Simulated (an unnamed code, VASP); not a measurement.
**One calculation of B, two programs**

INCAR

```
PREC = Accurate
ENCUT = 520
EDIFF = 1E-6
ISMEAR = 0
SIGMA = 0.15
LREAL = False
LASPH = True
NELM = 60
ALGO = Normal
ISIF = 2
LWAVE = False
LCHARG = False
NBANDS = 8
```

The input KPOINTS:

```
regular mesh
0
Gamma
  33 33 14
```

File POSCAR:

```
B
1.0
    1.7024335758      0.0000000000      0.0000000000
   -0.8512167879      1.4596072177      0.0000000000
    0.0000000000      0.0000000000      3.6354228500
B
1
Direct
    0.0000000000      0.0000000000      0.0000000000
```

Input for the unnamed code:

```yaml
crystal:
  lattice:
    - [1.7024335758, 0.0, 0.0]
    - [-0.8512167879, 1.4596072177, 0.0]
    - [0.0, 0.0, 3.63542285]
  atoms:
    - { symbol: B, position: [0.0, 0.0, 0.0] }
basis:
  ecutwfc: 420
kpoints:
  mp_grid: { grid: [33, 33, 14] }
hamiltonian:
  xc: lda
scf:
  occupations: { method: gaussian, width: 0.15 }
output:
  forces: true
  stress: true
  eigenvalues: true
```

Change from the starting cell: strain -0.0100 x Voigt [0, 1, 0, 0, 0, 0], atoms carried along.

Alike in both runs: task single point; functional LDA; k mesh 33 × 33 × 14; occupations gaussian, width 0.15 eV; no spin polarisation.

|  | VASP | unnamed code |
| --- | --- | --- |
| version | VASP 6.6.1 | unnamed code |
| potentials or method | VASP PAW LDA potentials, release 64 (B) | scalar-relativistic, plane waves, PAW |
| plane-wave cutoff (eV) | 520 | 420 |
| valence electrons in the cell | 3 | 3 |

The unnamed code gave:

| Quantity | Value |
| --- | --- |
| gap on the k mesh at the Fermi level (eV) | none |
| pressure (GPa) | -0.2 |
| traceless stress, the component that is largest in VASP (GPa) | 3.36 |

Problem. What did VASP give for the same quantities?

Solution. gap on the k mesh at the Fermi level (eV): none; pressure (GPa): -0.1; traceless stress, the component that is largest in VASP (GPa): 3.46.

LDA's correlation is that of Perdew and Zunger in VASP and of Perdew and Wang (1992) in the unnamed code. A gap of «none» marks a metal or a gap that the smearing closes.
